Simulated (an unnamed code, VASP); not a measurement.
CdHg2O3 in VASP and in the unnamed code

```
CELL_PARAMETERS angstrom
-3.08448 -1.79846 -0.01436
-3.07252 5.37461 -0.00772
1.90207 -0.00524 -9.10878
ATOMIC_POSITIONS crystal
Cd 0.09124 0.90759 0.00032
Cd 0.59044 0.40759 0.99990
Hg 0.68596 0.60946 0.67672
Hg 0.18526 0.10943 0.67710
Hg 0.74350 0.96262 0.32336
Hg 0.24373 0.46251 0.32285
O 0.65725 0.77447 0.12961
O 0.15609 0.27462 0.12907
O 0.00679 0.55751 0.87055
O 0.50743 0.05721 0.87059
O 0.31722 0.68862 0.49963
O 0.81507 0.18837 0.50032
```

Change from the starting cell: cell x2, atoms moved at random (sigma 0.15 Å) and cell strained at random (1.5 %), then relaxed without symmetry.

Alike in both runs: functional PBE; k mesh 4 × 2 × 2; occupations gaussian, width 0.1 eV; no spin polarisation.

The unnamed code relaxed the structure, and its values are those at the end. VASP's run is a single point on that final structure, the one shown.

|  | VASP | unnamed code |
| --- | --- | --- |
| version | VASP 6.6.1 | unnamed code |
| potentials or method | VASP PAW PBE potentials, release 64 (Cd, Hg, O) | scalar-relativistic, plane waves, PAW |
| plane-wave cutoff (eV) | 520 | 420 |
| valence electrons in the cell | 108 | 156 |

```csv
,VASP,unnamed code,unnamed code less VASP
gap on the k mesh at the Fermi level (eV),0.85,0.87,+0.020
least direct gap on the mesh (eV),1.01,1.04,+0.026
pressure (GPa),1.6,0.1,-1.50
rms of the force components (eV/Å),0.108,0.003,-0.1051
```

VASP's potentials hold 108 valence electrons a cell and the unnamed code's 156, so a difference there can come from the potentials and not from the codes.

The k mesh is coarse, so the values compare programs but aren't converged. Spin-orbit coupling is off throughout.

Time and hardware:

|  | VASP | unnamed code |
| --- | --- | --- |
| wall time | not given | 31 s |
| run on | 1 core | 4 threads |
| processor | AMD EPYC 9R45 (Zen 5) | Intel Xeon Platinum 8259CL (Skylake/Cascade Lake) |
| launch command | `mpirun -np 1 vasp_std > vasp.out` | `dft run input.yaml --threads 4 --pin off --max-ram 8192MiB --backend cpu --events-out ev --progress --plain --runs-dir out` |

Each time is that of a single run on a host shared with other jobs, which can slow it. The unnamed code's time covers its whole relaxation, of 7 steps. The unnamed code was a development build.
